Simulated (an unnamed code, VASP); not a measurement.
# WS2 in VASP and in the unnamed code

File INCAR:

```
SYSTEM = WS2
PREC     = Accurate       ! precision mode
ENCUT    = 400            ! plane-wave cutoff, eV
EDIFF    = 1E-6           ! SCF threshold, eV
ISMEAR   = 0              ! smearing method
SIGMA    = 0.1            ! smearing width, eV
LREAL    = .False.        ! projectors in reciprocal space
LASPH    = .True.         ! aspherical terms in the spheres
NELM     = 120            ! most SCF steps
ALGO     = Normal         ! electronic algorithm
ISIF     = 2              ! what is computed and relaxed
LWAVE    = .False.        ! write WAVECAR
LCHARG   = .False.        ! write CHGCAR
LDIPOL   = .True.       
IDIPOL   = 3            
DIPOL    = 0.5 0.5 0.253
GGA      = PE             ! functional
IVDW     = 12             ! dispersion correction
NBANDS   = 20             ! bands
GGA_COMPAT= .False.      
NELMDL   = -8
```

The input KPOINTS:

```
regular mesh
0
Gamma
  12 12 1
  0 0 0
```

POSCAR

```
WS2
1.0
    3.2272148145      0.0000000000      0.0000000000
   -1.6136074073      2.7948500129      0.0000000000
    0.0000000000      0.0000000000     24.0544432358
W S
1 2
Direct
    0.0000000000      0.0000000000      0.2532948608
    0.3333333333      0.6666666667      0.3195140966
    0.6666666667      0.3333333333      0.1870756249
```

Input for the unnamed code:

```yaml
crystal:
  lattice:
    - [3.2272146421, 0.0, 0.0]
    - [-1.613607321, 2.7948498636, 0.0]
    - [0.0, 0.0, 24.0544431946]
  atoms:
    - { symbol: W, position: [0.0, 0.0, 0.2532948651] }
    - { symbol: S, position: [0.3333333333, 0.6666666667, 0.319514105] }
    - { symbol: S, position: [0.6666666667, 0.3333333333, 0.1870756252] }
basis:
  ecutwfc: 420
kpoints:
  mp_grid: { grid: [12, 12, 1] }
hamiltonian:
  xc: pbe
  pseudopotentials: { kind: paw, paw: { folder: soft_1 } }
  dispersion: d3bj
scf:
  occupations: { method: gaussian, width: 0.1 }
output:
  forces: true
  eigenvalues: true
efield:
  axis: 3
  dipole_correction: true
  ramp_width: 0.04
```

Alike in both runs: task single point; functional PBE; dispersion D3(BJ); k mesh 12 × 12 × 1; occupations gaussian, width 0.1 eV; no spin polarisation.

|  | VASP | unnamed code |
| --- | --- | --- |
| version | VASP 6.6.1 | unnamed code |
| potentials or method | VASP PAW PBE potentials, release 64 (W_sv, S), cutoff 400 eV | scalar-relativistic, plane waves, PAW |
| valence electrons in the cell | 26 | 26 |

|  | VASP | unnamed code | unnamed code less VASP |
| --- | --- | --- | --- |
| gap on the k mesh at the Fermi level (eV) | none | none | - |
| rms of the force components (eV/Å) | 0.220 | 0.220 | +0.0006 |

Atom by atom the forces differ by 0.001 eV/Å (rms over components). A gap of «none» marks a metal or a gap that the smearing closes.

Neither program's run includes spin-orbit coupling.

How long it took:

|  | VASP | unnamed code |
| --- | --- | --- |
| wall time | not given | 5.2 s |
| run on | 1 core | 1 thread |
| processor | AMD EPYC 7R43 (Zen 3) | Arm Neoverse V2 |
| launch command | `mpirun -np 1 vasp_std > vasp.out` | `dft run input.yaml --threads 1 --pin off --max-ram 3072MiB --backend cpu --events-out ev --progress --plain --runs-dir out` |

Each time is that of a single run on a shared host, so it is rough. A run may also have computed things that aren't shown. The unnamed code was a development build.
